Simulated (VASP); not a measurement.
# Be2H3 (R32) in VASP: further runs

Runs on Be2H3. Level: PBE. Tasks: single point, relaxation of cell and atoms.

Everything below comes from runs of VASP 6.6.1. Logs are shortened: lines on timing, memory, paths and dates and some standing lists are left out, and cuts for length are marked.

## 1. The cell of the first run

It takes space group R32 (No. 155, trigonal). Conventional cell: a = 4.021 Å, b = 4.021 Å, c = 9.156 Å, α = 90.00°, β = 90.00°, γ = 120.00°. Be (site symmetry 3) has 3 H at 1.41 Å within 1.9 Å. Within 1.9 Å of H (site symmetry 2) lie 2 Be at 1.41 Å.

The cell was generated, and may not be a known phase.

## 2. Single point, PBE

Input file INCAR:

```
PREC = Accurate ; ENCUT = 520
EDIFF = 1E-6 ; ISMEAR = 0
SIGMA = 0.1 ; LREAL = False
LASPH = True ; NELM = 60
ALGO = Normal ; ISIF = 2
LWAVE = False ; LCHARG = True
GGA = PE ; LELF = True
LVHAR = True ; NBANDS = 12
```

Input file KPOINTS:

```
regular mesh
0
Gamma
  6 6 6
```

Input file POSCAR:

```
Be2H3
1.0
    2.0103916332      1.1607001506      3.0518975470
   -2.0103916332      1.1607001506      3.0518975470
    0.0000000000     -2.3214003013      3.0518975470
Be H
2 3
Direct
    0.3656291889      0.3656291889      0.3656291889
    0.6343708111      0.6343708111      0.6343708111
    0.0000000000      0.3157060901      0.6842939099
    0.6842939099      0.0000000000      0.3157060901
    0.3157060901      0.6842939099      0.0000000000
```

Potentials or basis: VASP PAW PBE potentials, release 64 (Be, H).

On the command line:

```bash
cat potpaw_PBE.64/Be/POTCAR potpaw_PBE.64/H/POTCAR > POTCAR
mpirun -np 1 vasp_std > vasp.out
```

OUTCAR:

```text
PREC = Accurate
   ENCUT = 520
   EDIFF = 1E-6
   ISMEAR = 0
   LREAL = False
   LASPH = True
   NELM = 60
   ISIF = 2
   GGA = PE

 ion  position               nearest neighbor table
   1  0.366  0.366  0.366-   4 1.41   3 1.41   5 1.41
   2  0.634  0.634  0.634-   3 1.41   4 1.41   5 1.41
   3  0.000  0.316  0.684-   2 1.41   1 1.41
   4  0.684  0.000  0.316-   1 1.41   2 1.41
   5  0.316  0.684  0.000-   1 1.41   2 1.41

  LATTYP: Found a trigonal (rhomboedric) cell.
 ALAT       =     3.8344462437
 COS(alpha) =     0.4502236867

  Lattice vectors:

 A1 = (   2.0103916332,   1.1607001506,   3.0518975470)
 A2 = (  -2.0103916332,   1.1607001506,   3.0518975470)
 A3 = (   0.0000000000,  -2.3214003013,   3.0518975470)

Analysis of symmetry for initial positions (statically):
=====================================================================
 Subroutine PRICEL returns:
 Original cell was already a primitive cell.

 Routine SETGRP: Setting up the symmetry group for a
 trigonal (rhombohedral) supercell.

 Subroutine GETGRP returns: Found  6 space group operations
 (whereof  6 operations were pure point group operations)
 out of a pool of 12 trial point group operations.

The static configuration has the point symmetry D_3 .

Analysis of symmetry for dynamics (positions and initial velocities):
=====================================================================
 Subroutine PRICEL returns:
 Original cell was already a primitive cell.

 Routine SETGRP: Setting up the symmetry group for a
 trigonal (rhombohedral) supercell.

 Subroutine GETGRP returns: Found  6 space group operations
 (whereof  6 operations were pure point group operations)
 out of a pool of 12 trial point group operations.

The dynamic configuration has the point symmetry D_3 .

 Subroutine INISYM returns: Found  6 space group operations
 (whereof  6 operations are pure point group operations),
 and found     1 'primitive' translations

----------------------------------------------------------------------------------------

                                     Primitive cell

  volume of cell :      42.7289

  direct lattice vectors                    reciprocal lattice vectors
     2.010391633  1.160700151  3.051897547     0.248707760  0.143591492  0.109221666
    -2.010391633  1.160700151  3.051897547    -0.248707760  0.143591492  0.109221666
     0.000000000 -2.321400301  3.051897547     0.000000000 -0.287182984  0.109221666

  length of vectors
     3.834446244  3.834446244  3.834446244     0.307251426  0.307251426  0.307251426

  position of ions in fractional coordinates (direct lattice)
     0.365629189  0.365629189  0.365629189
     0.634370811  0.634370811  0.634370811
     0.000000000  0.315706090  0.684293910
     0.684293910  0.000000000  0.315706090
     0.315706090  0.684293910  0.000000000

  ion indices of the primitive-cell ions
   primitive index   ion index
                 1           1
                 2           2
                 3           3
                 4           4
                 5           5

----------------------------------------------------------------------------------------

 KPOINTS: regular mesh

Automatic generation of k-mesh.
 Grid dimensions read from file:
 generate k-points for:    6    6    6

 Generating k-lattice:

  Cartesian coordinates                     Fractional coordinates (reciprocal lattice)
     0.041451293  0.023931915  0.018203611     0.166666667 -0.000000000  0.000000000
    -0.041451293  0.023931915  0.018203611    -0.000000000  0.166666667  0.000000000
     0.000000000 -0.047863831  0.018203611     0.000000000  0.000000000  0.166666667

  Length of vectors
     0.051208571  0.051208571  0.051208571

  Shift w.r.t. Gamma in fractional coordinates (k-lattice)
     0.000000000  0.000000000  0.000000000

 Subroutine IBZKPT returns following result:
 ===========================================

 Found     32 irreducible k-points:

 Following reciprocal coordinates:
            Coordinates               Weight
  0.000000  0.000000  0.000000      1.000000
  0.166667  0.000000  0.000000      6.000000
  0.333333 -0.000000 -0.000000      6.000000
  0.500000 -0.000000  0.000000      3.000000
  0.166667  0.166667 -0.000000      6.000000
  0.333333  0.166667  0.000000     12.000000
[... 16 lines left out ...]
  0.500000  0.500000  0.166667      6.000000
 -0.333333  0.500000  0.166667     12.000000
 [... further k-points ...]
   k-points           NKPTS =     32   k-points in BZ     NKDIM =     32   number of bands    NBANDS=     12
   number of dos      NEDOS =    301   number of ions     NIONS =      5
   total plane-waves  NPLWV =  27000
   dimension x,y,z NGX =    30 NGY =   30 NGZ =   30
   dimension x,y,z NGXF=    60 NGYF=   60 NGZF=   60
   ions per type =               2   3
   NGX,Y,Z   is equivalent  to a cutoff of  13.01, 13.01, 13.01 a.u.
   NGXF,Y,Z  is equivalent  to a cutoff of  26.01, 26.01, 26.01 a.u.
 SYSTEM =  unknown system
   PREC   = accura    normal or accurate (medium, high low for compatibility)
   ISTART =      0    job   : 0-new  1-cont  2-samecut
   ICHARG =      2    charge: 1-file 2-atom 10-const
   ISPIN  =      1    spin polarized calculation?
   LNONCOLLINEAR =      F non collinear calculations
   LSORBIT =      F    spin-orbit coupling
   LASPH  =      T    aspherical Exc in radial PAW
   ENCUT  =  520.0 eV  38.22 Ry    6.18 a.u.   7.13  7.13  7.13*2*pi/ulx,y,z
   NELM   =     60;   NELMIN=  2; NELMDL= -5     # of ELM steps
   EDIFF  = 0.1E-05   stopping-criterion for ELM
   LREAL  =      F    real-space projection
   EDIFFG = 0.1E-04   stopping-criterion for IOM
   NSW    =      0    number of steps for IOM
   IBRION =     -1    ionic relax: 0-MD 1-quasi-New 2-CG
   NFREE  =      0    steps in history (QN), initial steepest desc. (CG)
   ISIF   =      2    stress and relaxation
   ISYM   =      2    0-nonsym 1-usesym 2-fastsym
   POTIM  = 0.5000    time-step for ionic-motion
   TEBEG  =    0.0;   TEEND  =   0.0 temperature during run
   PSTRESS=    0.0 pullay stress
   NELECT =       7.0000    total number of electrons
   NUPDOWN=      -1.0000    fix difference up-down
   EMIN   =  10.00;   EMAX   =-10.00  energy-range for DOS
   EFERMI =   0.00;   METHOD = LEGACY
   ISMEAR =     0;   SIGMA  =   0.10  broadening in eV -4-tet -1-fermi 0-gaus
   EFERMI_NEDOS =   21; number of points for ismear=-14 and -15
   IALGO  =     38    algorithm
   IMIX   =      4    mixing-type and parameters
     AMIX     =   0.40;   BMIX     =  1.00
     AMIX_MAG =   1.60;   BMIX_MAG =  1.00
  volume/ion in A,a.u.               =       8.55        57.67
  Fermi-wavevector in a.u.,A,eV,Ry     =   0.895778  1.692774 10.917553  0.802418
  Thomas-Fermi vector in A             =   2.018153
   LORBIT       =      0    0 simple, 1 ext, 2 COOP (PROOUT), +10 PAW based schemes
   GGA     = PE    functional components
   LHFCALC =     F    Hartree Fock is set to
   AEXX    =    0.0000 exact exchange contribution
   IVDW    =     0    specifies the selected vdW correction
   LEPSILON=     F    determine dielectric tensor
   LRPA    =     F    only Hartree local field effects (RPA)
 non-spin polarized calculation
 Gauss-broadening in eV      SIGMA  =   0.10
  energy-cutoff  :      520.00
  volume of cell :       42.73
 maximum number of plane-waves:      1169
 NGX is ok and might be reduce to    30

 number of electron       7.0000000 magnetization

 Free energy of the ion-electron system (eV)
  ---------------------------------------------------
  ext. energy  EPLUGINS =         0.00000000
  ---------------------------------------------------
  free energy    TOTEN  =       -16.49898242 eV

  energy without entropy =      -16.49438114  energy(sigma->0) =      -16.49668178

 E-fermi :   1.5181     XC(G=0):  -8.2263

 val. band max:        1.3769873780   @ k =   0.5000   0.1667   0.1667
 cond. band min:       1.5430563789   @ k =   0.3333   0.1667   0.1667
 fundamental gap:      0.1660690009
 Fermi energy:         1.5181479412

 k-point     1 :       0.0000    0.0000    0.0000
  band No.  band energies     occupation
      1      -8.4388      2.00000
      2      -2.0405      2.00000
      3      -2.0405      2.00000
      4       4.4228      0.00000
      5       4.8167      0.00000
      6       4.8167      0.00000
      7       6.3457      0.00000
      8       9.4299      0.00000
      9      10.7081      0.00000
     10      11.4913      0.00000
     11      12.1661      0.00000
     12      12.1661      0.00000

 k-point     2 :       0.1667    0.0000    0.0000
  band No.  band energies     occupation
      1      -8.1498      2.00000
      2      -2.7247      2.00000
      3      -2.2691      2.00000
      4       3.6979      0.00000
      5       5.0669      0.00000
      6       5.4959      0.00000
      7       6.8921      0.00000
      8       9.5459      0.00000
      9      10.5508      0.00000
     10      10.8811      0.00000
     11      11.3254      0.00000
     12      12.9907      0.00000

 k-point     3 :       0.3333   -0.0000   -0.0000
  band No.  band energies     occupation
      1      -7.3010      2.00000
      2      -4.2850      2.00000
      3      -2.6621      2.00000
      4       3.1276      0.00000
      5       5.5420      0.00000
      6       6.1713      0.00000
      7       7.2798      0.00000
      8       9.3246      0.00000
      9      10.3633      0.00000
     10      11.6837      0.00000
     11      11.7295      0.00000
     12      13.6718      0.00000
[... 286 lines left out ...]
 k-point    23 :       0.5000    0.5000    0.1667
  band No.  band energies     occupation
      1      -6.2536      2.00000
      2      -4.1206      2.00000
      3      -3.4282      2.00000
      4       0.0600      2.00000
      5       3.5956      0.00000
      6       6.0276      0.00000
      7       8.1608      0.00000
      8       9.9555      0.00000
      9      12.6875      0.00000
     10      13.9610      0.00000
     11      14.4560      0.00000
     12      15.6087      0.00000

 k-point    24 :      -0.3333    0.5000    0.1667
  band No.  band energies     occupation
      1      -5.4281      2.00000
      2      -4.9233      2.00000
      3      -4.1361      2.00000
      4       0.4848      2.00000
      5       4.5753      0.00000
      6       6.0605      0.00000
      7       8.4251      0.00000
      8      10.4834      0.00000
      9      11.6825      0.00000
     10      12.1145      0.00000
     11      14.8511      0.00000
     12      15.5971      0.00000

 [... further k-points ...]

------------------------ aborting loop because EDIFF is reached ----------------------------------------

  FORCE on cell =-STRESS in cart. coord.  units (eV):
  Direction    XX          YY          ZZ          XY          YZ          ZX
  --------------------------------------------------------------------------------------
  -------------------------------------------------------------------------------------
  Total        0.0218605      0.0218605      0.0042272      0.0000000     -0.0000000      0.0000000
  in kB        0.8196894      0.8196894      0.1585042      0.0000000     -0.0000000      0.0000000
  external PRESSURE =       0.5992943 kB  Pullay stress =       0.0000000 kB

 VOLUME and BASIS-vectors are now :
 -----------------------------------------------------------------------------
  energy-cutoff  :      520.00
  volume of cell :       42.73
      direct lattice vectors                 reciprocal lattice vectors
     2.010391633  1.160700151  3.051897547     0.248707760  0.143591492  0.109221666
    -2.010391633  1.160700151  3.051897547    -0.248707760  0.143591492  0.109221666
     0.000000000 -2.321400301  3.051897547     0.000000000 -0.287182984  0.109221666

 POSITION                                       TOTAL-FORCE (eV/Angst)
 -----------------------------------------------------------------------------------
      0.00000     -0.00000      3.34759         0.000000     -0.000000      0.008827
      0.00000     -0.00000      5.80810         0.000000      0.000000     -0.008827
     -0.63469     -1.22208      3.05190         0.008952     -0.015506     -0.000000
      1.37570      0.06138      3.05190         0.008952      0.015506     -0.000000
     -0.74101      1.16070      3.05190        -0.017905      0.000000     -0.000000
 -----------------------------------------------------------------------------------
    total drift:                               -0.000000      0.000000     -0.000000

  FREE ENERGIE OF THE ION-ELECTRON SYSTEM (eV)
  ---------------------------------------------------
  free  energy   TOTEN  =       -16.4989824212 eV

  energy  without entropy=      -16.4943811409  energy(sigma->0) =      -16.49668178
```

Wall time 8 s (1 thread of Intel Xeon 6975P-C (Granite Rapids), shared host); peak memory 0.16 GiB.

What came out:

```
Free energy            : -16.4990 eV
Pressure               : 0.1 GPa
Largest force          : 0.018 eV/Å
Band gap on the k mesh : zero (an odd number of electrons rules out a gap without spin polarisation)
```

Forces on the atoms (eV/Å):
```
Be   0.000  0.000  0.009
Be   0.000  0.000 -0.009
H    0.009 -0.016  0.000
H    0.009  0.016  0.000
H   -0.018  0.000  0.000
```

Caveat: an odd number of electrons without spin polarisation forces a metal; a magnetic or distorted state may lie lower.

(Continued in part 2 of 3.)

The gap in the log of VASP goes by the Fermi energy; the results here count the filled bands.